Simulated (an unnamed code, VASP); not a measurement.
## WS2 in VASP and in the unnamed code

INCAR

```
SYSTEM = WS2
ALGO = Normal ; DIPOL = 0.5 0.5 0.623
EDIFF = 1E-6 ; ENCUT = 400
GGA = PS ; GGA_COMPAT = .FALSE.
IDIPOL = 3 ; ISIF = 2
ISMEAR = 0 ; IVDW = 13
LASPH = .TRUE. ; LCHARG = .FALSE.
LDIPOL = .TRUE. ; LREAL = .FALSE.
LWAVE = .FALSE. ; NBANDS = 20
NELM = 120 ; NELMDL = -8
PREC = Accurate ; SIGMA = 0.04
```

KPOINTS

```
k-points
0
G
  12 12 1
  0 0 0
```

File POSCAR:

```
WS2
1.0
    3.1279545967      0.0000000000      0.0000000000
   -1.5639772983      2.7088881426      0.0000000000
    0.0000000000      0.0000000000     24.4600000000
S W
2 1
Direct
    0.0000000000      0.0000000000      0.5590074467
    0.0000000000      0.0000000000      0.6874090391
    0.3333333333      0.6666666667      0.6231470942
```

Input for the unnamed code:

```yaml
crystal:
  lattice:
    - [3.1279545967, 0.0, 0.0]
    - [-1.5639772983, 2.7088881426, 0.0]
    - [0.0, 0.0, 24.46]
  atoms:
    - { symbol: S, position: [0.0, 0.0, 0.5590074467] }
    - { symbol: W, position: [0.3333333333, 0.6666666667, 0.6231470942] }
    - { symbol: S, position: [0.0, 0.0, 0.6874090391] }
basis:
  ecutwfc: 420
kpoints:
  mp_grid: { grid: [12, 12, 1] }
hamiltonian:
  xc: pbesol
  dispersion: d4
  pseudopotentials: { kind: paw, paw: { folder: soft_1 } }
scf:
  occupations: { method: gaussian, width: 0.04 }
  n_extra_bands: 7
  max_iter: 160
output:
  forces: true
  eigenvalues: true
  write_density: true
  write_potential: true
  elf: true
  volumetric_format: npy
efield:
  axis: 3
  dipole_correction: true
```

Alike in both runs: task single point; functional PBEsol; dispersion D4; k mesh 12 × 12 × 1; occupations gaussian, width 0.04 eV; no spin polarisation.

|  | VASP | unnamed code |
| --- | --- | --- |
| version | VASP 6.6.1 | unnamed code |
| potentials or method | VASP PAW PBE potentials, release 64 (S, W_sv), cutoff 400 eV | scalar-relativistic, plane waves, PAW |
| valence electrons in the cell | 26 | 26 |

VASP gave:

| Property | Result |
| --- | --- |
| gap on the k mesh at the Fermi level (eV) | 2.00 |
| least direct gap on the mesh (eV) | 2.02 |
| rms of the force components (eV/Å) | 0.028 |

Which values does the unnamed code return?

gap on the k mesh at the Fermi level (eV): 2.00; least direct gap on the mesh (eV): 2.01; rms of the force components (eV/Å): 0.023.

VASP's potentials were made for PBE, not for PBEsol, and the unnamed code warns of the same on its side.

Spin-orbit coupling is off throughout.

How long it took:

- unnamed code: 4.4 s of wall time on 2 threads of an Intel Xeon 6975P-C (Granite Rapids), started by `dft run input.yaml --threads 2 --pin off --max-ram 5120MiB --backend cpu --events-out ev --progress --plain --runs-dir out`.

Each run was timed once on a host shared with other jobs, which can slow it. A run may also have computed things that aren't shown. The unnamed code was a development build. These times show the scale of the cost.
